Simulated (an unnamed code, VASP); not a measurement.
**SnO2: VASP beside the unnamed code**

INCAR

```
PREC = Accurate
ENCUT = 600
EDIFF = 1E-6
ISMEAR = 0
SIGMA = 0.1
LREAL = False
LASPH = True
NELM = 60
ALGO = Normal
ISIF = 3
LWAVE = False
LCHARG = False
IBRION = 2
NSW = 100
EDIFFG = -0.05
```

File KPOINTS:

```
Automatic mesh
0
Gamma
  6 6 6
```

File POSCAR:

```
SnO2
1.0
    1.6170930752      0.9336291223      4.8005925840
   -1.6170930752      0.9336291223      4.8005925840
    0.0000000000     -1.8672582446      4.8005925840
Sn O
1 2
Direct
    0.5000000000      0.5000000000      0.5000000000
    0.2371700000      0.2371700000      0.2371700000
    0.7628300000      0.7628300000      0.7628300000
```

Input for the unnamed code:

```yaml
crystal:
  lattice:
    - [1.6170930752, 0.9336291223, 4.800592584]
    - [-1.6170930752, 0.9336291223, 4.800592584]
    - [0.0, -1.8672582446, 4.800592584]
  atoms:
    - { symbol: Sn, position: [0.5, 0.5, 0.5] }
    - { symbol: O, position: [0.23717, 0.23717, 0.23717] }
    - { symbol: O, position: [0.76283, 0.76283, 0.76283] }
basis:
  ecutwfc: 420
kpoints:
  mp_grid: { grid: [6, 6, 6] }
hamiltonian:
  xc: lda
scf:
  occupations: { method: gaussian, width: 0.1 }
output:
  forces: true
  stress: true
  eigenvalues: true
relax:
  adjacent_minimum: "off"
  f_tol: 0.05
  max_steps: 80
  cell: { stress_tol: 0.5 }
```

Alike in both runs: task relaxation of cell and atoms; functional LDA; k mesh 6 × 6 × 6; occupations gaussian, width 0.1 eV; no spin polarisation.

```csv
,VASP,unnamed code
version,VASP 6.6.1,unnamed code
potentials or method,"VASP PAW LDA potentials, release 64 (Sn_d, O), cutoff 600 eV","scalar-relativistic, plane waves, PAW"
valence electrons in the cell,26,26
```

|  | VASP | unnamed code | unnamed code less VASP |
| --- | --- | --- | --- |
| gap on the k mesh at the Fermi level, each at its own relaxed structure (eV) | 1.41 | 1.58 | +0.165 |
| relaxed volume (Å³/atom) | 11.97 | 12.16 | +0.189 |
| relaxed cell length with the largest relative difference (Å) | 4.410 | 4.497 | +0.0871 |

LDA's correlation is that of Perdew and Zunger in VASP and of Perdew and Wang (1992) in the unnamed code.

Noted on VASP's run: the volume moved by over 15 %.

Cost of the runs:

- unnamed code: 12 s of wall time on 1 thread of an Arm Neoverse V2, started by `dft run input.yaml --threads 1 --pin off --max-ram 2560MiB --backend cpu --events-out ev --progress --plain --runs-dir out`.

Each time is that of a single run on a shared host, so it is rough. The unnamed code's time covers its whole relaxation, of 9 steps. The unnamed code was a development build. These times show the scale of the cost.
